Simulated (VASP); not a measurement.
# Li2ZnO2 in VASP: further runs

Li2ZnO2 is run at these levels: PBE; tasks: relaxation of cell and atoms, single point.

Program: VASP 6.6.1. These are calculated values, not measurements. Logs are shortened: lines on timing, memory, paths and dates and some standing lists are left out, and cuts for length are marked.

## 1. The cell of the first run

Symmetry: P-3m1, No. 164, trigonal system. The conventional cell has a = 3.249 Å, b = 3.249 Å, c = 5.715 Å, α = 90.00°, β = 90.00°, γ = 120.00°. Li (site symmetry 3m) has 4 O at 1.93 to 1.94 Å and 3 Zn at 2.50 Å within 2.6 Å. Zn (site symmetry -3m) has 6 Li at 2.50 Å and 6 O at 2.85 Å and 6 Zn at 3.25 Å within 3.3 Å. Within 2.6 Å of O (site symmetry 3m) lie 4 Li at 1.93 to 1.94 Å and 3 O at 2.36 Å.

## 2. Relaxation of cell and atoms, PBE

File INCAR:

```
  ALGO = Normal
  EDIFF = 1E-6
  EDIFFG = -0.04
  ENCUT = 600
  GGA = PE
  IBRION = 2
  ISIF = 3
  ISMEAR = 0
  LASPH = True
  LCHARG = False
  LREAL = False
  LWAVE = False
  NELM = 80
  NSW = 90
  PREC = Accurate
  SIGMA = 0.1
```

File KPOINTS:

```
k-points
0
Gamma
  6 6 4
```

File POSCAR:

```
Li2ZnO2
1.0
    3.2486724700      0.0000000000      0.0000000000
   -1.6243362400      2.8134328900      0.0000000000
    0.0000000000      0.0000000000      5.7148955400
Li Zn O
2 1 2
Direct
    0.6666666700      0.3333333300      0.7115232900
    0.3333333300      0.6666666700      0.2884767100
    0.0000000000      0.0000000000      0.0000000000
    0.6666666700      0.3333333300      0.3743899500
    0.3333333300      0.6666666700      0.6256100500
```

Potentials or basis: VASP PAW PBE potentials, release 64 (Li_sv, Zn, O).

Started as:

```
> cat potpaw_PBE.64/Li_sv/POTCAR potpaw_PBE.64/Zn/POTCAR potpaw_PBE.64/O/POTCAR > POTCAR
> mpirun -np 1 vasp_std > vasp.out
```

OUTCAR:

```text
EDIFF = 1E-6
   EDIFFG = -0.04
   ENCUT = 600
   GGA = PE
   IBRION = 2
   ISIF = 3
   ISMEAR = 0
   LASPH = True
   LREAL = False
   NELM = 80
   NSW = 90
   PREC = Accurate

 ion  position               nearest neighbor table
   1  0.667  0.333  0.712-   4 1.93   5 1.94   5 1.94   5 1.94   3 2.50   3 2.50   3 2.50
   2  0.333  0.667  0.288-   5 1.93   4 1.94   4 1.94   4 1.94   3 2.50   3 2.50   3 2.50
   3  0.000  0.000  0.000-   1 2.50   2 2.50   1 2.50   2 2.50   1 2.50   2 2.50
   4  0.667  0.333  0.374-   1 1.93   2 1.94   2 1.94   2 1.94
   5  0.333  0.667  0.626-   2 1.93   1 1.94   1 1.94   1 1.94

  LATTYP: Found a hexagonal cell.
 ALAT       =     3.2486724700
 C/A-ratio  =     1.7591479574

  Lattice vectors:

 A1 = (   3.2486724700,   0.0000000000,   0.0000000000)
 A2 = (  -1.6243362400,   2.8134328900,   0.0000000000)
 A3 = (   0.0000000000,   0.0000000000,   5.7148955400)

Analysis of symmetry for initial positions (statically):
=====================================================================
 Subroutine PRICEL returns:
 Original cell was already a primitive cell.

 Routine SETGRP: Setting up the symmetry group for a
 hexagonal supercell.

 Subroutine GETGRP returns: Found 12 space group operations
 (whereof 12 operations were pure point group operations)
 out of a pool of 24 trial point group operations.

The static configuration has the point symmetry D_3d.

Analysis of symmetry for dynamics (positions and initial velocities):
=====================================================================
 Subroutine PRICEL returns:
 Original cell was already a primitive cell.

 Routine SETGRP: Setting up the symmetry group for a
 hexagonal supercell.

 Subroutine GETGRP returns: Found 12 space group operations
 (whereof 12 operations were pure point group operations)
 out of a pool of 24 trial point group operations.

The dynamic configuration has the point symmetry D_3d.

 Subroutine INISYM returns: Found 12 space group operations
 (whereof 12 operations are pure point group operations),
 and found     1 'primitive' translations

----------------------------------------------------------------------------------------

                                     Primitive cell

  volume of cell :      52.2337

  direct lattice vectors                    reciprocal lattice vectors
     3.248672470  0.000000000  0.000000000     0.307818042  0.177718830  0.000000000
    -1.624336240  2.813432890  0.000000000     0.000000000  0.355437659  0.000000000
     0.000000000  0.000000000  5.714895540     0.000000000  0.000000000  0.174981326

  length of vectors
     3.248672470  3.248672475  5.714895540     0.355437659  0.355437659  0.174981326

  position of ions in fractional coordinates (direct lattice)
     0.666666670  0.333333330  0.711523290
     0.333333330  0.666666670  0.288476710
     0.000000000  0.000000000  0.000000000
     0.666666670  0.333333330  0.374389950
     0.333333330  0.666666670  0.625610050

  ion indices of the primitive-cell ions
   primitive index   ion index
                 1           1
                 2           2
                 3           3
                 4           4
                 5           5

----------------------------------------------------------------------------------------

 KPOINTS: k-points

Automatic generation of k-mesh.
 Grid dimensions read from file:
 generate k-points for:    6    6    4

 Generating k-lattice:

  Cartesian coordinates                     Fractional coordinates (reciprocal lattice)
     0.051303007  0.029619805  0.000000000     0.166666667  0.000000000  0.000000000
     0.000000000  0.059239610  0.000000000     0.000000000  0.166666667  0.000000000
     0.000000000  0.000000000  0.043745332     0.000000000  0.000000000  0.250000000

  Length of vectors
     0.059239610  0.059239610  0.043745332

  Shift w.r.t. Gamma in fractional coordinates (k-lattice)
     0.000000000  0.000000000  0.000000000

 Subroutine IBZKPT returns following result:
 ===========================================

 Found     24 irreducible k-points:

 Following reciprocal coordinates:
            Coordinates               Weight
  0.000000  0.000000  0.000000      1.000000
  0.166667  0.000000  0.000000      6.000000
  0.333333  0.000000  0.000000      6.000000
  0.500000 -0.000000  0.000000      3.000000
  0.166667  0.166667  0.000000      6.000000
  0.333333  0.166667  0.000000     12.000000
[... 16 lines left out ...]
  0.333333  0.166667  0.500000     12.000000
  0.333333  0.333333  0.500000      2.000000
   k-points           NKPTS =     24   k-points in BZ     NKDIM =     24   number of bands    NBANDS=     19
   number of dos      NEDOS =    301   number of ions     NIONS =      5
   total plane-waves  NPLWV =  37632
   dimension x,y,z NGX =    28 NGY =   28 NGZ =   48
   dimension x,y,z NGXF=    56 NGYF=   56 NGZF=   96
   ions per type =               2   1   2
   NGX,Y,Z   is equivalent  to a cutoff of  14.33, 14.33, 13.96 a.u.
   NGXF,Y,Z  is equivalent  to a cutoff of  28.66, 28.66, 27.93 a.u.
 SYSTEM =  unknown system
   PREC   = accura    normal or accurate (medium, high low for compatibility)
   ISTART =      0    job   : 0-new  1-cont  2-samecut
   ICHARG =      2    charge: 1-file 2-atom 10-const
   ISPIN  =      1    spin polarized calculation?
   LNONCOLLINEAR =      F non collinear calculations
   LSORBIT =      F    spin-orbit coupling
   LASPH  =      T    aspherical Exc in radial PAW
   ENCUT  =  600.0 eV  44.10 Ry    6.64 a.u.   6.49  6.49 11.41*2*pi/ulx,y,z
   NELM   =     80;   NELMIN=  2; NELMDL= -5     # of ELM steps
   EDIFF  = 0.1E-05   stopping-criterion for ELM
   LREAL  =      F    real-space projection
   EDIFFG = -.4E-01   stopping-criterion for IOM
   NSW    =     90    number of steps for IOM
   IBRION =      2    ionic relax: 0-MD 1-quasi-New 2-CG
   NFREE  =      1    steps in history (QN), initial steepest desc. (CG)
   ISIF   =      3    stress and relaxation
   ISYM   =      2    0-nonsym 1-usesym 2-fastsym
   POTIM  = 0.5000    time-step for ionic-motion
   TEBEG  =    0.0;   TEEND  =   0.0 temperature during run
   PSTRESS=    0.0 pullay stress
   NELECT =      30.0000    total number of electrons
   NUPDOWN=      -1.0000    fix difference up-down
   EMIN   =  10.00;   EMAX   =-10.00  energy-range for DOS
   EFERMI =   0.00;   METHOD = LEGACY
   ISMEAR =     0;   SIGMA  =   0.10  broadening in eV -4-tet -1-fermi 0-gaus
   EFERMI_NEDOS =   21; number of points for ismear=-14 and -15
   IALGO  =     38    algorithm
   IMIX   =      4    mixing-type and parameters
     AMIX     =   0.40;   BMIX     =  1.00
     AMIX_MAG =   1.60;   BMIX_MAG =  1.00
  volume/ion in A,a.u.               =      10.45        70.50
  Fermi-wavevector in a.u.,A,eV,Ry     =   1.360813  2.571563 25.195417  1.851811
  Thomas-Fermi vector in A             =   2.487443
   LORBIT       =      0    0 simple, 1 ext, 2 COOP (PROOUT), +10 PAW based schemes
   GGA     = PE    functional components
   LHFCALC =     F    Hartree Fock is set to
   AEXX    =    0.0000 exact exchange contribution
   IVDW    =     0    specifies the selected vdW correction
   LEPSILON=     F    determine dielectric tensor
   LRPA    =     F    only Hartree local field effects (RPA)
 conjugate gradient relaxation of ions
 non-spin polarized calculation
 Gauss-broadening in eV      SIGMA  =   0.10
  energy-cutoff  :      600.00
  volume of cell :       52.23
 maximum number of plane-waves:      1786
 NGX is ok and might be reduce to    28
   NGX = 13   NGY = 13   NGZ = 23

--------------------------------------- Ionic step        1  -------------------------------------------

 number of electron      29.9999994 magnetization

 Free energy of the ion-electron system (eV)
  ---------------------------------------------------
  ext. energy  EPLUGINS =         0.00000000
  ---------------------------------------------------
  free energy    TOTEN  =       -17.29817490 eV

  energy without entropy =      -17.27960421  energy(sigma->0) =      -17.28888956

------------------------ aborting loop because EDIFF is reached ----------------------------------------

  FORCE on cell =-STRESS in cart. coord.  units (eV):
  Direction    XX          YY          ZZ          XY          YZ          ZX
  --------------------------------------------------------------------------------------
  -------------------------------------------------------------------------------------
  Total        1.5373337      1.5373338     -1.3989713     -0.0000000     -0.0000000      0.0000000
  in kB       47.1550227     47.1550228    -42.9109966     -0.0000001     -0.0000000      0.0000000
  external PRESSURE =      17.1330163 kB  Pullay stress =       0.0000000 kB
[... 63 lines left out ...]
  energy  without entropy=      -19.2709681485  energy(sigma->0) =      -19.27207084

--------------------------------------- Ionic step        3  -------------------------------------------

 number of electron      29.9999980 magnetization

 E-fermi :   0.7284     XC(G=0):  -9.8270

 val. band max:        0.3026906076   @ k =   0.1667   0.0000   0.0000
 cond. band min:       2.1514762195   @ k =   0.0000   0.0000   0.0000
 fundamental gap:      1.8487856119
 Fermi energy:         0.7284458443

 k-point     1 :       0.0000    0.0000    0.0000
  band No.  band energies     occupation
      1     -43.0165      2.00000
      2     -42.9470      2.00000
      3     -15.4766      2.00000
      4     -14.9628      2.00000
      5      -4.5774      2.00000
      6      -4.4153      2.00000
[... 11 lines left out ...]
     18       8.5341      0.00000
     19      11.1298      0.00000
[... 536 lines left out ...]
  FREE ENERGIE OF THE ION-ELECTRON SYSTEM (eV)
  ---------------------------------------------------
  free  energy   TOTEN  =       -22.4212120478 eV

  energy  without entropy=      -22.4212120478  energy(sigma->0) =      -22.42121205

[... ionic steps 4 to 9 ...]

--------------------------------------- Ionic step       10  -------------------------------------------

 number of electron      29.9999999 magnetization

------------------------ aborting loop because EDIFF is reached ----------------------------------------

  FORCE on cell =-STRESS in cart. coord.  units (eV):
  Direction    XX          YY          ZZ          XY          YZ          ZX
  --------------------------------------------------------------------------------------
  -------------------------------------------------------------------------------------
  Total       -0.0540770     -0.0540770     -0.0197162      0.0000000      0.0000000     -0.0000000
  in kB       -1.9351429     -1.9351429     -0.7055441      0.0000000      0.0000000     -0.0000000
  external PRESSURE =      -1.5252766 kB  Pullay stress =       0.0000000 kB
[... 63 lines left out ...]
  energy  without entropy=      -23.0808205847  energy(sigma->0) =      -23.08082058

--------------------------------------- Ionic step       12  -------------------------------------------

 number of electron      30.0000000 magnetization

 Free energy of the ion-electron system (eV)
  ---------------------------------------------------
  ext. energy  EPLUGINS =         0.00000000
  ---------------------------------------------------
  free energy    TOTEN  =       -23.08126498 eV

  energy without entropy =      -23.08126498  energy(sigma->0) =      -23.08126498

 E-fermi :   2.3276     XC(G=0): -10.8350

 val. band max:        1.7444515015   @ k =   0.0000   0.0000   0.5000
 cond. band min:       4.6750288374   @ k =   0.0000   0.0000   0.0000
 fundamental gap:      2.9305773359
 Fermi energy:         2.3276324812

 k-point     1 :       0.0000    0.0000    0.0000
  band No.  band energies     occupation
      1     -41.3477      2.00000
      2     -41.1920      2.00000
      3     -14.9729      2.00000
      4     -14.2197      2.00000
      5      -3.6195      2.00000
      6      -2.9939      2.00000
[... 11 lines left out ...]
     18      11.0187      0.00000
     19      14.2027      0.00000
[... 536 lines left out ...]
  FREE ENERGIE OF THE ION-ELECTRON SYSTEM (eV)
  ---------------------------------------------------
  free  energy   TOTEN  =       -23.0812649805 eV

  energy  without entropy=      -23.0812649805  energy(sigma->0) =      -23.08126498

 reached required accuracy - stopping structural energy minimisation
```

Wall time 3.1 min (1 thread of Oxide Virtual Turin-like, shared host); peak memory 0.18 GiB.

What came out:

```yaml
Free_energy: -23.0813 eV
Relaxed_volume: 8.94 Å³/atom
Relaxed_cell: a = 3.158 Å, b = 3.158 Å, c = 5.174 Å, α = 90.00°, β = 90.00°, γ = 120.00°
Space_group_after_relaxing_to_0.05_Å: P-3m1 (No. 164)
Energy_gained_by_relaxing: 1156.6 meV/atom
Ionic_steps: 12
Pressure_after_relaxing: 0.1 GPa
Largest_force_after_relaxing: 0.014 eV/Å
Band_gap_on_the_k_mesh: 2.93 eV, indirect (least direct gap 3.13 eV)
```

Forces in eV/Å, atoms in the order of the input:
```
Li   0.000  0.000  0.000
Li   0.000  0.000  0.000
Zn   0.000  0.000  0.000
O    0.000  0.000  0.014
O    0.000  0.000 -0.014
```

The path:
```csv
step,energy change (eV),largest force (eV/Å),pressure (GPa),volume (Å³)
1,0.0000,3.9501,1.71,52.23
2,-1.9750,3.9988,-4.90,53.07
3,-5.1230,0.1938,-15.68,55.45
4,-5.3347,2.4506,8.15,43.24
5,-5.5962,1.0642,-5.47,47.73
6,-5.7749,0.1533,-0.46,44.99
7,-5.7772,0.1267,0.20,44.67
8,-5.7771,0.1375,0.37,44.61
9,-5.7815,0.0826,0.06,44.70
10,-5.7826,0.0631,-0.15,44.77
11,-5.7826,0.0670,-0.13,44.78
12,-5.7831,0.0145,0.12,44.70
```

Final structure:
```
CELL_PARAMETERS angstrom
3.15844 0.00000 0.00000
-1.57922 2.73529 0.00000
0.00000 0.00000 5.17441
ATOMIC_POSITIONS crystal
Li 0.66667 0.33333 0.64002
Li 0.33333 0.66667 0.35998
Zn 0.00000 0.00000 0.00000
O 0.66667 0.33333 0.24098
O 0.33333 0.66667 0.75902
```

Caveat: the cutoff is under 1.25 times the usual one of these potentials, so pressure, stress and relaxed cells hold a basis-set (Pulay) error.

(Continued in part 2 of 2.)
